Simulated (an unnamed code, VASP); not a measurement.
**Ir in VASP and in the unnamed code**

POSCAR

```
Ir
1.0
    2.7906299384      0.0000000000      0.0000000000
   -1.3953149692      2.4167564192      0.0000000000
    0.0000000000      0.0000000000      9.1216499462
Ir
4
Direct
    0.0000000000      0.0000000000      1.0000000000
    0.0000000000      0.0000000000      0.5000000000
    0.3333333333      0.6666666667      0.2500000000
    0.6666666667      0.3333333333      0.7500000000
```

The input INCAR.step1:

```
  PREC = Accurate
  ENCUT = 620
  ISMEAR = -1
  SIGMA = 0.1
  LREAL = False
  LASPH = True
  NELM = 120
  NBANDS = 42
  GGA = PE
  ALGO = Normal
  EDIFF = 1E-5
  LWAVE = True
  LCHARG = False
  GGA_COMPAT = False
```

The input INCAR.step2:

```
  PREC = Accurate
  ENCUT = 620
  EDIFF = 1E-6
  ISMEAR = -1
  SIGMA = 0.1
  LREAL = False
  LASPH = True
  NELM = 120
  ALGO = Normal
  ISIF = 2
  LWAVE = False
  LCHARG = False
  METAGGA = R2SCAN
  LMIXTAU = True
  NBANDS = 42
  ISTART = 1
  GGA_COMPAT = False
```

KPOINTS

```
regular mesh
0
Gamma
  15 15 4
```

Input for the unnamed code:

```yaml
crystal:
  lattice:
    - [2.7906299384, 0.0, 0.0]
    - [-1.3953149692, 2.4167564192, 0.0]
    - [0.0, 0.0, 9.1216499462]
  atoms:
    - { symbol: Ir, position: [0.0, 0.0, 1.0] }
    - { symbol: Ir, position: [0.0, 0.0, 0.5] }
    - { symbol: Ir, position: [0.3333333333, 0.6666666667, 0.25] }
    - { symbol: Ir, position: [0.6666666667, 0.3333333333, 0.75] }
hamiltonian:
  xc: r2scan
  pseudopotentials:
    kind: paw
    paw:
      Ir: "pseudopotentials/Ir.paw"
basis:
  ecutwfc: 500
  fft_grid_basis: typed
kpoints:
  mp_grid: { grid: [15, 15, 4], shift: [0, 0, 0] }
magnetization:
  spin_polarized: false
scf:
  occupations: { method: fermi_dirac, width: 0.1 }
  lower_state_search: "off"
output:
  stress: true
```

Alike in both runs: task single point; functional r2SCAN; k mesh 15 × 15 × 4; occupations fermi-dirac, width 0.1 eV; no spin polarisation.

|  | VASP | unnamed code |
| --- | --- | --- |
| version | VASP 6.6.1 | unnamed code |
| potentials or method | VASP PAW PBE potentials, release 64 (Ir_sv_GW) | plane waves (500 eV) with PAW, scalar-relativistic |
| plane-wave cutoff (eV) | 620 | 500 |
| valence electrons in the cell | 68 | 68 |

```tsv
	VASP	unnamed code	unnamed code less VASP
pressure (GPa)	-24.6	-23.8	+0.85
traceless stress, the component that is largest in VASP (GPa)	-0.15	-0.14	+0.009
```

VASP's potentials were made for PBE, not for r2SCAN. The functional is the same, so the differences come from potentials, cutoffs and numerics.

Neither program's run includes spin-orbit coupling.

Run times:

|  | VASP | unnamed code |
| --- | --- | --- |
| wall time | not given | 27 s |
| run on | 1 core | 1 thread |
| processor | Intel Xeon Platinum 8259CL (Skylake/Cascade Lake) | Intel Xeon Platinum 8259CL (Skylake/Cascade Lake) |
| launch command | `mpirun -np 1 vasp_std > vasp.out` | `dft run input.yaml --threads 1 --pin off --max-ram 3584MiB --backend cpu --events-out ev --progress --plain --runs-dir out` |

Each time is that of a single run on a shared host, so it is rough. A run may also have computed things that aren't shown. The unnamed code was a development build.
